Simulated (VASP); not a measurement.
## SrCl2: relaxation of cell and atoms with LDA

Crystal: SrCl2.

```
Sr Cl
1.0
     0.00000    3.48835    3.48835
     3.48835    0.00000    3.48835
     3.48835    3.48835    0.00000
Sr Cl
1 2
Direct
  0.00000 0.00000 0.00000
  0.25000 0.25000 0.25000
  0.75000 0.75000 0.75000
```

```
Program                : VASP 6.6.1
Task                   : relaxation of cell and atoms
Functional             : LDA
Potentials or basis    : VASP PAW LDA potentials, release 64 (Sr_sv, Cl)
Cutoff                 : 500 eV
k mesh                 : 4 × 4 × 4
Occupations            : gaussian, width 0.01 eV
Spin                   : no spin polarisation
Dipole correction      : no
Further INCAR settings : ALGO = Normal; EDIFF = 1e-07; IBRION = 2; EDIFFG = -0.02; NSW = 80; ISIF = 3
```

| Property | Result |
| --- | --- |
| Relaxed volume | 26.36 Å³/atom |
| Relaxed cell | a = 4.818 Å, b = 4.818 Å, c = 4.818 Å, α = 60.00°, β = 60.00°, γ = 60.00° |
| Space group after relaxing (to 0.1 Å) | Fm-3m (No. 225) |
| Energy gained by relaxing | 18.2 meV/atom |
| Ionic steps | 2 |
| Pressure after relaxing | -0.1 GPa |
| Band gap on the k mesh | 5.10 eV |

The path:
```
step  energy change (eV)  largest force (eV/Å)  pressure (GPa)  volume (Å³)
   1              0.0000                0.0000           -2.75        84.90
   2             -0.0545                0.0000           -0.08        79.08
```

Final structure:
```
Sr Cl
1.0
     0.00000    3.40675    3.40675
     3.40675    0.00000    3.40675
     3.40675    3.40675    0.00000
Sr Cl
1 2
Direct
  0.00000 0.00000 0.00000
  0.25000 0.25000 0.25000
  0.75000 0.75000 0.75000
```

Levels at points of the mesh, in eV from the valence-band top:
| k point | band 10 | band 11 | band 12 | band 13 | band 14 | band 15 |
| --- | --- | --- | --- | --- | --- | --- |
| (0.00, 0.00, 0.00) | -0.38 | -0.38 | -0.38 | 5.15 | 5.77 | 5.77 |
| (0.50, 0.00, 0.00) | -1.51 | -1.18 | -1.18 | 6.48 | 6.48 | 7.53 |
| (0.50, 0.50, 0.00) | -0.48 | -0.48 | 0.00 | 5.10 | 7.00 | 7.51 |

It took 15 s on 1 thread of Intel Xeon 8481C, with other jobs on the host, peak memory 0.18 GiB.

A k mesh can miss the band edges. Zero-point motion and thermal expansion aren't in these numbers.
